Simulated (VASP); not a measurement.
A run of VASP 6.6.1 is set up as follows.

Contents of INCAR:

```
ALGO = Fast ; EDIFF = 1E-6
ENCUT = 520 ; GGA = PS
ISIF = 2 ; ISMEAR = 0
ISPIN = 2 ; LASPH = T
LCHARG = F ; LMAXMIX = 6
LORBIT = 11 ; LREAL = F
LWAVE = F ; MAGMOM = 2 0 0
NBANDS = 32 ; NELM = 150
PREC = Accurate ; SIGMA = 0.05
```

File KPOINTS:

```
k-points
0
Gamma
  6 6 4
```

POSCAR

```
PaGeRh
1.0
    4.2155484166      0.0000000000      0.0000000000
   -2.1077742083      3.6507720196      0.0000000000
    0.0000000000      0.0000000000      4.5399643808
Pa Rh Ge
1 1 1
Direct
    0.0000000000      0.0000000000      0.0000000000
    0.6666666667      0.3333333333      0.5000000000
    0.3333333333      0.6666666667      0.5000000000
```

Potentials or basis: VASP PAW PBE potentials, release 64 (Pa, Rh_pv, Ge_d).

Command:

```sh
$ cat potpaw_PBE.64/Pa/POTCAR potpaw_PBE.64/Rh_pv/POTCAR potpaw_PBE.64/Ge_d/POTCAR > POTCAR
$ mpirun -np 1 vasp_std > vasp.out
```

(1) Estimate the pressure.

(2) What does it give for the band gap on the k mesh?

(3) What does it give for the net moment?

Results:

(1) -16.3 GPa.

(2) zero (filled and empty bands overlap).

(3) 0.00 μB per cell.

Caveat: the stress differs along the axes, from -26 to -11 GPa; the PAW data sets were made with another functional, which shifts forces and pressure a little; spin-orbit coupling is left out, which moves the levels of the heavy elements.

Run time: the PBEsol single point behind this (3 atoms in its input) needed 3.7 min (wall time) on one MPI rank of Intel Xeon 6975P-C (Granite Rapids). The host was shared with other jobs, which can slow a run.
